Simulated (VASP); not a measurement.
Input of a VASP 6.6.1 run:

Contents of INCAR:

```
SYSTEM = Ru
PREC = Accurate
ENCUT = 500
EDIFF = 1E-7
ISMEAR = 0
SIGMA = 0.03
LREAL = .FALSE.
LASPH = .TRUE.
NELM = 120
ALGO = Normal
ISIF = 4
LWAVE = .FALSE.
LCHARG = .FALSE.
GGA = PE
IBRION = 2
NSW = 50
EDIFFG = -0.01
GGA_COMPAT = .FALSE.
NELMIN = 4
```

KPOINTS

```
regular mesh
0
G
  24 24 14
  0 0 0
```

File POSCAR:

```
Ru
1.0
    2.6650225528      0.0000000000      0.0000000000
   -1.3325112764      2.3079772324      0.0000000000
    0.0000000000      0.0000000000      4.2075030441
Ru
2
Direct
    0.3333333333      0.6666666667      0.2500000000
    0.6666666667      0.3333333333      0.7500000000
```

Potentials or basis: VASP PAW PBE potentials, release 64 (Ru_pv).

Launch:

```bash
$ cat potpaw_PBE.64/Ru_pv/POTCAR > POTCAR
$ mpirun -np 1 vasp_std > vasp.out
```

Task: Predict the band gap on the k mesh.

Result: Zero (bands 14 and 15 overlap by 3.43 eV).

Final structure:
```
CELL_PARAMETERS angstrom
2.66369 0.00000 0.00000
-1.33185 2.30682 0.00000
0.00000 0.00000 4.21171
ATOMIC_POSITIONS crystal
Ru 0.33333 0.66667 0.25000
Ru 0.66667 0.33333 0.75000
```

Run time: the PBE cell relaxation behind this (2 atoms in its input) took 6.2 min of wall time on one MPI rank of virtual AMD Turin. The host was shared with other jobs.
